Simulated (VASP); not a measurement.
# Tl2H (Fd-3m) in VASP: relaxation of cell and atoms with PBE

Aim: the relaxation of cell and atoms of Tl2H with PBE.

Program: VASP 6.6.1. These are calculated values, not measurements. Logs are shortened: lines on timing, memory, paths and dates and some standing lists are left out, and cuts for length are marked.

### 1 The cell of the first run

Symmetry: Fd-3m, No. 227, cubic system. Conventional cell: a = 8.847 Å, b = 8.847 Å, c = 8.847 Å, α = 90.00°, β = 90.00°, γ = 90.00°. Tl (site symmetry -3m) has 2 H at 1.92 Å within 2.5 Å. Within 2.5 Å of H (site symmetry -43m) lie 4 Tl at 1.92 Å.

### 2 Relaxation of cell and atoms, PBE

The input, INCAR:

```
SYSTEM = Tl2H
  PREC = Accurate
  ENCUT = 1230
  EDIFF = 1E-7
  ISMEAR = 0
  SIGMA = 0.1
  LREAL = .False.
  LASPH = .True.
  NELM = 120
  ALGO = Normal
  ISIF = 3
  LWAVE = .False.
  LCHARG = .False.
  GGA = PE
  IBRION = 2
  NSW = 90
  EDIFFG = -0.04
  GGA_COMPAT = .False.
  NELMIN = 4
```

The input, KPOINTS:

```
regular mesh
0
Gamma
  4 4 4
  0 0 0
```

The input, POSCAR:

```
Tl2H
1.0
    0.0000000000      4.4235647950      4.4235647950
    4.4235647950      0.0000000000      4.4235647950
    4.4235647950      4.4235647950      0.0000000000
Tl H
4 2
Direct
    0.6250000000      0.6250000000      0.6250000000
    0.1250000000      0.6250000000      0.6250000000
    0.6250000000      0.6250000000      0.1250000000
    0.6250000000      0.1250000000      0.6250000000
    0.5000000000      0.5000000000      0.5000000000
    0.7500000000      0.7500000000      0.7500000000
```

Potentials or basis: VASP PAW PBE potentials, release 64 (Tl_d, H_h).

Launch:

```console
$ cat potpaw_PBE.64/Tl_d/POTCAR potpaw_PBE.64/H_h/POTCAR > POTCAR
$ mpirun -np 1 vasp_std > vasp.out
```

OUTCAR:

```text
SYSTEM = Tl2H
   PREC = Accurate
   ENCUT = 1230
   EDIFF = 1E-7
   ISMEAR = 0
   LREAL = .False.
   LASPH = .True.
   NELM = 120
   ISIF = 3
   GGA = PE
   IBRION = 2
   NSW = 90
   EDIFFG = -0.04
   NELMIN = 4

 ion  position               nearest neighbor table
   1  0.625  0.625  0.625-   5 1.92   6 1.92   4 3.13   2 3.13   3 3.13   3 3.13   4 3.13   2 3.13

   2  0.125  0.625  0.625-   5 1.92   6 1.92   1 3.13   3 3.13   4 3.13   1 3.13   3 3.13   4 3.13

   3  0.625  0.625  0.125-   5 1.92   6 1.92   1 3.13   1 3.13   2 3.13   4 3.13   4 3.13   2 3.13

   4  0.625  0.125  0.625-   5 1.92   6 1.92   1 3.13   3 3.13   1 3.13   2 3.13   3 3.13   2 3.13

   5  0.500  0.500  0.500-   2 1.92   3 1.92   4 1.92   1 1.92
   6  0.750  0.750  0.750-   2 1.92   3 1.92   4 1.92   1 1.92

  LATTYP: Found a face centered cubic cell.
 ALAT       =     8.8471295900

  Lattice vectors:

 A1 = (   0.0000000000,   4.4235647950,   4.4235647950)
 A2 = (   4.4235647950,   0.0000000000,   4.4235647950)
 A3 = (   4.4235647950,   4.4235647950,   0.0000000000)

Analysis of symmetry for initial positions (statically):
=====================================================================
 Subroutine PRICEL returns:
 Original cell was already a primitive cell.

 Routine SETGRP: Setting up the symmetry group for a
 face centered cubic supercell.

 Subroutine GETGRP returns: Found 48 space group operations
 (whereof 24 operations were pure point group operations)
 out of a pool of 48 trial point group operations.

The static configuration has the point symmetry T_d .
 The point group associated with its full space group is O_h .

Analysis of symmetry for dynamics (positions and initial velocities):
=====================================================================
 Subroutine PRICEL returns:
 Original cell was already a primitive cell.

 Routine SETGRP: Setting up the symmetry group for a
 face centered cubic supercell.

 Subroutine GETGRP returns: Found 48 space group operations
 (whereof 24 operations were pure point group operations)
 out of a pool of 48 trial point group operations.

The dynamic configuration has the point symmetry T_d .
 The point group associated with its full space group is O_h .

 Subroutine INISYM returns: Found 48 space group operations
 (whereof 24 operations are pure point group operations),
 and found     1 'primitive' translations

----------------------------------------------------------------------------------------

                                     Primitive cell

  volume of cell :     173.1200

  direct lattice vectors                    reciprocal lattice vectors
     0.000000000  4.423564795  4.423564795    -0.113031011  0.113031011  0.113031011
     4.423564795  0.000000000  4.423564795     0.113031011 -0.113031011  0.113031011
     4.423564795  4.423564795  0.000000000     0.113031011  0.113031011 -0.113031011

  length of vectors
     6.255865327  6.255865327  6.255865327     0.195775453  0.195775453  0.195775453

  position of ions in fractional coordinates (direct lattice)
     0.625000000  0.625000000  0.625000000
     0.125000000  0.625000000  0.625000000
     0.625000000  0.625000000  0.125000000
     0.625000000  0.125000000  0.625000000
     0.500000000  0.500000000  0.500000000
     0.750000000  0.750000000  0.750000000

  ion indices of the primitive-cell ions
   primitive index   ion index
                 1           1
                 2           2
                 3           3
                 4           4
                 5           5
                 6           6

----------------------------------------------------------------------------------------

 KPOINTS: regular mesh

Automatic generation of k-mesh.
 Grid dimensions read from file:
 generate k-points for:    4    4    4

 Generating k-lattice:

  Cartesian coordinates                     Fractional coordinates (reciprocal lattice)
    -0.028257753  0.028257753  0.028257753     0.250000000  0.000000000  0.000000000
     0.028257753 -0.028257753  0.028257753     0.000000000  0.250000000  0.000000000
     0.028257753  0.028257753 -0.028257753     0.000000000  0.000000000  0.250000000

  Length of vectors
     0.048943863  0.048943863  0.048943863

  Shift w.r.t. Gamma in fractional coordinates (k-lattice)
     0.000000000  0.000000000  0.000000000

 Subroutine IBZKPT returns following result:
 ===========================================

 Found      8 irreducible k-points:

 Following reciprocal coordinates:
            Coordinates               Weight
  0.000000  0.000000  0.000000      1.000000
  0.250000  0.000000  0.000000      8.000000
  0.500000  0.000000  0.000000      4.000000
  0.250000  0.250000  0.000000      6.000000
  0.500000  0.250000  0.000000     24.000000
 -0.250000  0.250000  0.000000     12.000000
  0.500000  0.500000  0.000000      3.000000
 -0.250000  0.500000  0.250000      6.000000
   k-points           NKPTS =      8   k-points in BZ     NKDIM =      8   number of bands    NBANDS=     32
   number of dos      NEDOS =    301   number of ions     NIONS =      6
   total plane-waves  NPLWV = 373248
   dimension x,y,z NGX =    72 NGY =   72 NGZ =   72
   dimension x,y,z NGXF=   144 NGYF=  144 NGZF=  144
   ions per type =               4   2
   NGX,Y,Z   is equivalent  to a cutoff of  19.13, 19.13, 19.13 a.u.
   NGXF,Y,Z  is equivalent  to a cutoff of  38.27, 38.27, 38.27 a.u.
 SYSTEM =  Tl2H
   PREC   = accura    normal or accurate (medium, high low for compatibility)
   ISTART =      0    job   : 0-new  1-cont  2-samecut
   ICHARG =      2    charge: 1-file 2-atom 10-const
   ISPIN  =      1    spin polarized calculation?
   LNONCOLLINEAR =      F non collinear calculations
   LSORBIT =      F    spin-orbit coupling
   LASPH  =      T    aspherical Exc in radial PAW
   ENCUT  = 1230.0 eV  90.40 Ry    9.51 a.u.  17.89 17.89 17.89*2*pi/ulx,y,z
   NELM   =    120;   NELMIN=  4; NELMDL= -5     # of ELM steps
   EDIFF  = 0.1E-06   stopping-criterion for ELM
   LREAL  =      F    real-space projection
   EDIFFG = -.4E-01   stopping-criterion for IOM
   NSW    =     90    number of steps for IOM
   IBRION =      2    ionic relax: 0-MD 1-quasi-New 2-CG
   NFREE  =      1    steps in history (QN), initial steepest desc. (CG)
   ISIF   =      3    stress and relaxation
   ISYM   =      2    0-nonsym 1-usesym 2-fastsym
   POTIM  = 0.5000    time-step for ionic-motion
   TEBEG  =    0.0;   TEEND  =   0.0 temperature during run
   PSTRESS=    0.0 pullay stress
   NELECT =      54.0000    total number of electrons
   NUPDOWN=      -1.0000    fix difference up-down
   EMIN   =  10.00;   EMAX   =-10.00  energy-range for DOS
   EFERMI =   0.00;   METHOD = LEGACY
   ISMEAR =     0;   SIGMA  =   0.10  broadening in eV -4-tet -1-fermi 0-gaus
   EFERMI_NEDOS =   21; number of points for ismear=-14 and -15
   IALGO  =     38    algorithm
   IMIX   =      4    mixing-type and parameters
     AMIX     =   0.40;   BMIX     =  1.00
     AMIX_MAG =   1.60;   BMIX_MAG =  1.00
  volume/ion in A,a.u.               =      28.85       194.71
  Fermi-wavevector in a.u.,A,eV,Ry     =   1.110257  2.098082 16.771515  1.232672
  Thomas-Fermi vector in A             =   2.246807
   LORBIT       =      0    0 simple, 1 ext, 2 COOP (PROOUT), +10 PAW based schemes
   GGA     = PE    functional components
   LHFCALC =     F    Hartree Fock is set to
   AEXX    =    0.0000 exact exchange contribution
   IVDW    =     0    specifies the selected vdW correction
   LEPSILON=     F    determine dielectric tensor
   LRPA    =     F    only Hartree local field effects (RPA)
 conjugate gradient relaxation of ions
 non-spin polarized calculation
 Gauss-broadening in eV      SIGMA  =   0.10
  energy-cutoff  :     1230.00
  volume of cell :      173.12
 maximum number of plane-waves:     16976
   NGX = 35   NGY = 35   NGZ = 35

--------------------------------------- Ionic step        1  -------------------------------------------

 number of electron      54.0000003 magnetization

 Free energy of the ion-electron system (eV)
  ---------------------------------------------------
  ext. energy  EPLUGINS =         0.00000000
  ---------------------------------------------------
  free energy    TOTEN  =        -9.29439307 eV

  energy without entropy =       -9.26060727  energy(sigma->0) =       -9.27750017

------------------------ aborting loop because EDIFF is reached ----------------------------------------

  FORCE on cell =-STRESS in cart. coord.  units (eV):
  Direction    XX          YY          ZZ          XY          YZ          ZX
  --------------------------------------------------------------------------------------
  -------------------------------------------------------------------------------------
  Total       11.9997856     11.9997856     11.9997856      0.0000000      0.0000000     -0.0000000
  in kB      111.0546875    111.0546875    111.0546875      0.0000000      0.0000000     -0.0000000
  external PRESSURE =     111.0546875 kB  Pullay stress =       0.0000000 kB

 VOLUME and BASIS-vectors are now :
 -----------------------------------------------------------------------------
  energy-cutoff  :     1230.00
  volume of cell :      173.12
      direct lattice vectors                 reciprocal lattice vectors
     0.000000000  4.423564795  4.423564795    -0.113031011  0.113031011  0.113031011
     4.423564795  0.000000000  4.423564795     0.113031011 -0.113031011  0.113031011
     4.423564795  4.423564795  0.000000000     0.113031011  0.113031011 -0.113031011

 POSITION                                       TOTAL-FORCE (eV/Angst)
 -----------------------------------------------------------------------------------
      5.52946      5.52946      5.52946         0.000000     -0.000000     -0.000000
      5.52946      3.31767      3.31767         0.000000     -0.000000     -0.000000
      3.31767      3.31767      5.52946         0.000000     -0.000000      0.000000
      3.31767      5.52946      3.31767        -0.000000     -0.000000      0.000000
      4.42356      4.42356      4.42356         0.000000      0.000000     -0.000000
      6.63535      6.63535      6.63535        -0.000000     -0.000000      0.000000
 -----------------------------------------------------------------------------------
    total drift:                               -0.000000      0.000000      0.000000
[... 110 lines left out ...]
 POSITION                                       TOTAL-FORCE (eV/Angst)
 -----------------------------------------------------------------------------------
      6.70271      6.70271      6.70271         0.000000     -0.000000     -0.000000
      6.70271      4.02163      4.02163         0.000000     -0.000000     -0.000000
      4.02163      4.02163      6.70271        -0.000000     -0.000000      0.000000
      4.02163      6.70271      4.02163         0.000000     -0.000000     -0.000000
      5.36217      5.36217      5.36217        -0.000000     -0.000000     -0.000000
      8.04325      8.04325      8.04325         0.000000      0.000000      0.000000
 -----------------------------------------------------------------------------------
    total drift:                               -0.000000      0.000000      0.000000

  FREE ENERGIE OF THE ION-ELECTRON SYSTEM (eV)
  ---------------------------------------------------
  free  energy   TOTEN  =       -11.5683220884 eV

  energy  without entropy=      -11.5188329162  energy(sigma->0) =      -11.54357750

--------------------------------------- Ionic step        5  -------------------------------------------

 number of electron      54.0000002 magnetization

 Free energy of the ion-electron system (eV)
  ---------------------------------------------------
  ext. energy  EPLUGINS =         0.00000000
  ---------------------------------------------------
  free energy    TOTEN  =       -11.61252361 eV

  energy without entropy =      -11.56423037  energy(sigma->0) =      -11.58837699

 E-fermi :   1.0657     XC(G=0):  -6.0272

 val. band max:        1.0049440489   @ k =   0.2500   0.2500   0.0000
 cond. band min:       1.0772256788   @ k =   0.5000   0.2500   0.0000
 fundamental gap:      0.0722816299
 Fermi energy:         1.0656903608

 k-point     1 :       0.0000    0.0000    0.0000
  band No.  band energies     occupation
      1     -11.2625      2.00000
      2     -10.9013      2.00000
      3     -10.9013      2.00000
      4     -10.8782      2.00000
      5     -10.8782      2.00000
      6     -10.8782      2.00000
[... 24 lines left out ...]
     31       1.6276      0.00000
     32       4.6676      0.00000
[... 256 lines left out ...]
 VOLUME and BASIS-vectors are now :
 -----------------------------------------------------------------------------
  energy-cutoff  :     1230.00
  volume of cell :      285.68
      direct lattice vectors                 reciprocal lattice vectors
    -0.000000000  5.227381577  5.227381577    -0.095650182  0.095650182  0.095650182
     5.227381577  0.000000000  5.227381577     0.095650182 -0.095650182  0.095650182
     5.227381577  5.227381577  0.000000000     0.095650182  0.095650182 -0.095650182

 POSITION                                       TOTAL-FORCE (eV/Angst)
 -----------------------------------------------------------------------------------
      6.53423      6.53423      6.53423         0.000000     -0.000000     -0.000000
      6.53423      3.92054      3.92054         0.000000      0.000000      0.000000
      3.92054      3.92054      6.53423         0.000000     -0.000000     -0.000000
      3.92054      6.53423      3.92054        -0.000000     -0.000000     -0.000000
      5.22738      5.22738      5.22738        -0.000000     -0.000000     -0.000000
      7.84107      7.84107      7.84107         0.000000      0.000000      0.000000
 -----------------------------------------------------------------------------------
    total drift:                               -0.000000      0.000000      0.000000

  FREE ENERGIE OF THE ION-ELECTRON SYSTEM (eV)
  ---------------------------------------------------
  free  energy   TOTEN  =       -11.6125236066 eV

  energy  without entropy=      -11.5642303737  energy(sigma->0) =      -11.58837699

 reached required accuracy - stopping structural energy minimisation
```

It took 8 min on 1 thread of AMD EPYC 9R45 (Zen 5), shared host; peak memory 0.84 GiB.

Results:

```
Free energy                           : -11.6125 eV
Relaxed volume                        : 47.61 Å³/atom
Relaxed cell                          : a = 7.393 Å, b = 7.393 Å, c = 7.393 Å, α = 60.00°, β = 60.00°, γ = 60.00°
Space group after relaxing (to 0.1 Å) : Fd-3m (No. 227)
Energy gained by relaxing             : 386.4 meV/atom
Ionic steps                           : 5
Pressure after relaxing               : -0.1 GPa
Band gap on the k mesh                : zero (bands 27 and 28 overlap by 0.87 eV)
```

Step by step:
| step | energy change (eV) | largest force (eV/Å) | pressure (GPa) | volume (Å³) |
| --- | --- | --- | --- | --- |
| 1 | 0.0000 | 0.0000 | 11.11 | 173.12 |
| 2 | -1.9956 | 0.0000 | 2.41 | 228.22 |
| 3 | -2.2456 | 0.0000 | 0.93 | 253.16 |
| 4 | -2.2739 | 0.0000 | -0.50 | 308.36 |
| 5 | -2.3181 | 0.0000 | -0.11 | 285.68 |

Final structure:
```xyz
6
Lattice="0.0000 5.2274 5.2274 5.2274 0.0000 5.2274 5.2274 5.2274 0.0000" Properties=species:S:1:pos:R:3 pbc="T T T"
Tl    6.5342    6.5342    6.5342
Tl    6.5342    3.9205    3.9205
Tl    3.9205    3.9205    6.5342
Tl    3.9205    6.5342    3.9205
H     5.2274    5.2274    5.2274
H     7.8411    7.8411    7.8411
```

Levels at points of the mesh, in eV from the Fermi level:
| k point | band 23 | band 24 | band 25 | band 26 | band 27 | band 28 | band 29 | band 30 | band 31 | band 32 |
| --- | --- | --- | --- | --- | --- | --- | --- | --- | --- | --- |
| (0.00, 0.00, 0.00) | -5.33 | -5.33 | -5.33 | -0.64 | -0.64 | -0.64 | 0.36 | 0.56 | 0.56 | 3.60 |
| (0.50, 0.00, 0.00) | -5.43 | -5.43 | -3.60 | -0.82 | -0.22 | -0.22 | 0.30 | 1.55 | 1.55 | 1.90 |
| (0.50, 0.50, 0.00) | -5.53 | -5.53 | -2.31 | -2.31 | 0.23 | 0.23 | 1.14 | 1.14 | 1.80 | 1.80 |

Caveat: the volume moved by over 15 % at a fixed basis, so the end points are rough; spin-orbit coupling is left out, which moves the levels of the heavy elements.

The gap in the log of VASP goes by the Fermi energy; the results here count the filled bands.